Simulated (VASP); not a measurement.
Here is a VASP 6.6.1 calculation.

INCAR

```
  ALGO = Normal
  DIPOL = 0.5 0.5 0.500
  EDIFF = 1E-6
  ENCUT = 400
  GGA_COMPAT = F
  IDIPOL = 3
  ISIF = 2
  ISMEAR = 0
  LASPH = T
  LCHARG = F
  LDIPOL = T
  LREAL = F
  LWAVE = F
  NBANDS = 11
  NELM = 120
  NELMDL = -8
  PREC = Accurate
  SIGMA = 0.02
```

The input KPOINTS:

```
k-points
0
Gamma
  9 9 1
```

POSCAR

```
AlP
1.0
    3.9020000000      0.0000000000      0.0000000000
   -1.9510000000      3.3792311256      0.0000000000
    0.0000000000      0.0000000000     28.0000000000
Al P
1 1
Direct
    0.3333333333      0.6666666667      0.5178571429
    0.6666666667      0.3333333333      0.4821428571
```

Potentials or basis: VASP PAW LDA potentials, release 64 (Al, P).

Command:

```console
$ cat potpaw_LDA.64/Al/POTCAR potpaw_LDA.64/P/POTCAR > POTCAR
$ mpirun -np 1 vasp_std > vasp.out
```

Question: What does it give for the band gap on the k mesh?

Answer: 0.80 eV (least direct gap 0.99 eV).

Question: Predict the largest force.

Answer: 2.566 eV/Å.

Forces on the atoms (eV/Å):
```
Al   0.000  0.000 -2.566
P    0.000  0.000  2.566
```

Caveat: semilocal functionals underestimate gaps, and a narrow one can read as zero.

Cost: the LDA single point behind this (2 atoms in its input) needed 83 s of wall time on one MPI rank of Intel Xeon 8481C. The host was shared with other jobs.
